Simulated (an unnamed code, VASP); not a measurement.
**Sc in VASP and in the unnamed code**

```
CELL_PARAMETERS angstrom
0.00000 2.31372 2.31372
2.31372 0.00000 2.31372
2.31372 2.31372 0.00000
ATOMIC_POSITIONS crystal
Sc 0.00000 0.00000 0.00000
```

Alike in both runs: functional PBE; k mesh 15 × 15 × 15; occupations fermi-dirac, width 0.1 eV; no spin polarisation.

The unnamed code relaxed the structure, and its values are those at the end. VASP's run is a single point on that final structure, the one shown.

|  | VASP | unnamed code |
| --- | --- | --- |
| version | VASP 6.6.1 | unnamed code |
| potentials or method | VASP PAW PBE potentials, release 64 (Sc_sv) | PAW with the unnamed code's default frozen-core files, scalar-relativistic |
| plane-wave cutoff (eV) | 500 | 420 |
| valence electrons in the cell | 11 | 11 |

```tsv
	VASP	unnamed code	unnamed code less VASP
pressure (GPa)	0.0	0.0	-0.02
```

Run times:

- unnamed code: 4.3 s of wall time on 1 thread of an Arm Neoverse V2, started by `dft run input.yaml --threads 1 --pin off --max-ram 3584MiB --backend cpu --events-out ev --progress --plain --runs-dir out`.

Each run was timed once on a shared host, so it is rough. The unnamed code's time covers its whole relaxation, of 3 steps. The unnamed code was a development build. These times show the scale of the cost.
